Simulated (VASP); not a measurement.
Crystal: BaTiO3.

```xyz
5
Lattice="2.8274 1.6324 2.3184 -2.8274 1.6324 2.3184 0.0000 -3.2648 2.3184" Properties=species:S:1:pos:R:3 pbc="T T T"
Ba    0.0000    0.0000    0.0000
Ti    0.0000    0.0000    3.3698
O     0.0000    1.6033    2.3988
O    -1.3885   -0.8017    2.3988
O     1.3885   -0.8017    2.3988
```

Base run:

| Quantity | Value |
| --- | --- |
| Program | VASP 6.6.1 |
| Functional | r2SCAN |
| Potentials or basis | VASP PAW PBE potentials, release 64 (Ba_sv, Ti_sv, O) |
| Cutoff | 660 eV |
| k mesh | 4 × 4 × 4 |
| Occupations | gaussian, width 0.01 eV |
| Spin | no spin polarisation |

Its results: band gap on the k mesh 2.77 eV (least direct gap 3.18 eV); pressure 3.7 GPa; largest force 0.193 eV/Å.

The run is repeated on the same cell with these changes: k mesh from 4 × 4 × 4 to 3 × 3 × 3. What comes out?

Band gap on the k mesh 3.06 eV (least direct gap 3.17 eV); pressure 3.8 GPa; largest force 0.133 eV/Å.

Caveats: some runs use coarse meshes; the PAW data sets were made with another functional, which shifts forces and pressure a little; spin-orbit coupling is left out, which moves the levels of the heavy elements; the cell stands under pressure (at least some runs).

A k mesh can miss the band edges.

Of two timed runs behind this (r2SCAN single point; inputs of 5 atoms), the shorter needed 74 s of wall time and the longer 97 s, on one MPI rank of Intel Xeon 8481C. Launch command: `mpirun -np 1 vasp_std > vasp.out`. The hosts were shared, so the times are rough.
